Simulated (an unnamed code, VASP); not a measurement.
MgSe in VASP and in the unnamed code

Contents of INCAR:

```
ALGO     = Normal         # electronic algorithm
EDIFF    = 1E-6           # SCF threshold, eV
ENCUT    = 600            # plane-wave cutoff, eV
GGA      = CA             # functional
GGA_COMPAT= False        
ISIF     = 2              # what is computed and relaxed
ISMEAR   = 0              # smearing method
LASPH    = True           # aspherical terms in the spheres
LCHARG   = True           # write CHGCAR
LELF     = True           # ELF
LREAL    = False          # projectors in reciprocal space
LVHAR    = True         
LWAVE    = False          # write WAVECAR
NBANDS   = 11             # bands
NELM     = 120            # most SCF steps
PREC     = Accurate       # precision mode
SIGMA    = 0.02           # smearing width, eV
```

KPOINTS

```
k-points
0
Gamma
  10 10 10
```

File POSCAR:

```
MgSe
1.0
    0.0000000000      2.6958606120      2.6958606120
    2.6958606120      0.0000000000      2.6958606120
    2.6958606120      2.6958606120      0.0000000000
Mg Se
1 1
Direct
    0.0000000000      0.0000000000      0.0000000000
    0.5000000000      0.5000000000      0.5000000000
```

Input for the unnamed code:

```yaml
crystal:
  lattice:
    - [0.0, 2.6958606122, 2.6958606122]
    - [2.6958606122, 0.0, 2.6958606122]
    - [2.6958606122, 2.6958606122, 0.0]
  atoms:
    - { symbol: Mg, position: [0.0, 0.0, 0.0] }
    - { symbol: Se, position: [0.5, 0.5, 0.5] }
basis:
  ecutwfc: 420
kpoints:
  mp_grid: { grid: [10, 10, 10] }
  band_path:
    path:
      - [[0.0, 0.0, 0.0], [0.5, 0.0, 0.5], [0.625, 0.25, 0.625]]
      - [[0.375, 0.375, 0.75], [0.0, 0.0, 0.0], [0.5, 0.5, 0.5], [0.5, 0.25, 0.75], [0.5, 0.0, 0.5]]
    npoints: 10
hamiltonian:
  xc: lda
  pseudopotentials: { kind: paw, paw: { folder: soft_1 } }
scf:
  occupations: { method: gaussian, width: 0.02 }
  n_extra_bands: 7
output:
  forces: true
  stress: true
  eigenvalues: true
```

Alike in both runs: task single point; functional LDA; k mesh 10 × 10 × 10; occupations gaussian, width 0.02 eV; no spin polarisation.

|  | VASP | unnamed code |
| --- | --- | --- |
| version | VASP 6.6.1 | unnamed code |
| potentials or method | VASP PAW LDA potentials, release 64 (Mg, Se), cutoff 600 eV | scalar-relativistic, plane waves, PAW |
| valence electrons in the cell | 8 | 26 |

```tsv
	VASP	unnamed code	unnamed code less VASP
gap on the k mesh at the Fermi level (eV)	1.70	1.72	+0.014
least direct gap on the mesh (eV)	2.62	2.60	-0.023
pressure (GPa)	-0.3	0.0	+0.31
```

LDA's correlation is that of Perdew and Zunger in VASP and of Perdew and Wang (1992) in the unnamed code. VASP's potentials hold 8 valence electrons a cell and the unnamed code's 26, so a difference there can come from the potentials and not from the codes.

Time and hardware:

- unnamed code: 0.76 s of wall time on 6 threads of an Intel Xeon Platinum 8559C (Emerald Rapids), started by `dft run input.yaml --threads 6 --pin off --max-ram 18432MiB --backend cpu --events-out ev --progress --plain --runs-dir out`.

Each time is that of a single run on a host shared with other jobs, which can slow it. A run may also have computed things that aren't shown. The unnamed code was a development build.
